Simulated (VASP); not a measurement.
Runs of VASP 6.6.1 on CdO. The structure is that of space group Fm-3m (No. 225), or close to it. The cells are those of the table. 

```tsv
level	cell	k mesh	smearing	gap on the mesh (eV)	pressure (GPa)
revPBE+D4	a = 3.255 Å, angles 60.0°, 2 atoms	10 × 10 × 10	fermi-dirac 0.05 eV	none	(d)
PBE exchange alone	a = 3.323 Å, angles 60.0°, 2 atoms	10 × 10 × 10	fermi-dirac 0.05 eV	none	25.3
PBE	a = 3.323 Å, angles 60.0°, 2 atoms	6 × 6 × 6	fermi-dirac 0.04 eV	none	(b)
PBE+D3(BJ)	a = 3.366 Å, angles 60.0°, 2 atoms	10 × 10 × 10	fermi-dirac 0.05 eV	none	-1.8
revPBE+D4	a = 3.323 Å, angles 60.0°, 2 atoms	10 × 10 × 10	fermi-dirac 0.05 eV	none	3.9
RPBE+D3(BJ)	a = 3.255 Å, angles 60.0°, 2 atoms	10 × 10 × 10	fermi-dirac 0.05 eV	none	-0.3
BLYP	a = 3.255 Å, angles 60.0°, 2 atoms	10 × 10 × 10	fermi-dirac 0.05 eV	none	(c)
PBE+D3(BJ)	a = 3.323 Å, angles 60.0°, 2 atoms	10 × 10 × 10	fermi-dirac 0.05 eV	none	3.7
BLYP	a = 3.278 Å, angles 60.0°, 2 atoms	10 × 10 × 10	fermi-dirac 0.05 eV	none	(a)
PBE+D3(BJ)	a = 3.388 Å, angles 60.0°, 2 atoms	10 × 10 × 10	fermi-dirac 0.05 eV	none	-4.1
RPBE+D3(BJ)	a = 3.278 Å, angles 60.0°, 2 atoms	10 × 10 × 10	fermi-dirac 0.05 eV	none	-3.7
revPBE+D4	a = 3.300 Å, angles 60.0°, 2 atoms	10 × 10 × 10	fermi-dirac 0.05 eV	none	7.1
```

Alike in all rows: task single point; potentials or basis VASP PAW PBE potentials, release 64 (Cd, O); no spin polarisation; cutoff (eV) 600.

**Question.** Fill in the values left out.

**Answer.** (a) 21.2; (b) 7.4; (c) 25.8; (d) 14.6.

Caveats: some runs use coarse meshes; semilocal functionals underestimate gaps, so a narrow gap can read as zero; the cell stands under pressure (at least some runs); the PAW data sets were made with another functional, which shifts forces and pressure a little (at least some runs); the cell stands under tension (at least some runs).

A k mesh can miss the band edges, and the runs leave out spin-orbit coupling on Cd.

A gap of «none» marks levels without a gap at the run's occupations.

Time and hardware: 12 timed runs behind this (inputs of 2 atoms) took 12 to 51 s of wall time each (median 20 s), on one MPI rank of AMD EPYC 7R43 (Zen 3) or AMD EPYC 9R14 (Zen 4). Of these: PBE single point, 12 s; RPBE+D3(BJ) single point (2 runs), 18 to 19 s each; revPBE+D4 single point (3 runs), 17 to 20 s each; BLYP single point (2 runs), 43 to 47 s each; PBE+D3(BJ) single point (3 runs), 41 to 51 s each. Launch command: `mpirun -np 1 vasp_std > vasp.out`. This isn't a like-for-like benchmark. The hosts were shared with other jobs, which can slow a run.
